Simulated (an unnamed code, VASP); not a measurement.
# Mg2BeS3 in VASP and in the unnamed code

```xyz
6
Lattice="4.8108 0.0000 0.0000 -2.4054 4.1663 0.0000 0.0000 0.0000 8.6433" Properties=species:S:1:pos:R:3 pbc="T T T"
Mg    0.0000    2.7775    4.3217
Mg    2.4054    1.3888    4.3217
Be    0.0000    0.0000    0.0000
S     0.0000    0.0000    1.8923
S     0.0000    0.0000    6.7510
S     0.0000    0.0000    4.3217
```

Alike in both runs: functional PBE; k mesh 3 × 3 × 4; occupations gaussian, width 0.1 eV; no spin polarisation.

The unnamed code relaxed the structure, and its values are those at the end. VASP's run is a single point on that final structure, the one shown.

```csv
,VASP,unnamed code
version,VASP 6.6.1,unnamed code
potentials or method,"VASP PAW PBE potentials, release 64 (Mg, Be, S)","scalar-relativistic, plane waves, PAW"
plane-wave cutoff (eV),600,420
valence electrons in the cell,24,40
```

The unnamed code gave:

| Quantity | Value |
| --- | --- |
| gap on the k mesh at the Fermi level (eV) | none |
| pressure (GPa) | 0.2 |
| rms of the force components (eV/Å) | 0.003 |

Q: Estimate VASP's values.

A: gap on the k mesh at the Fermi level (eV): none; pressure (GPa): 0.1; rms of the force components (eV/Å): 0.006.

A gap of «none» marks a metal or a gap that the smearing closes. With one functional, cell and mesh, what is left measures potentials, basis and numerics. VASP's potentials hold 24 valence electrons a cell and the unnamed code's 40, so a difference there can come from the potentials and not from the codes.

The k mesh is coarse, so the values compare programs but aren't converged.

Run times:

- unnamed code: 91 s of wall time on 1 thread of an Arm Neoverse V1, started by `dft run input.yaml --threads 1 --pin off --max-ram 2560MiB --backend cpu --events-out ev --progress --plain --runs-dir out`.

Each run was timed once on a host shared with other jobs, which can slow it. The unnamed code's time covers its whole relaxation, of 21 steps. The unnamed code was a development build. These times show the scale of the cost.
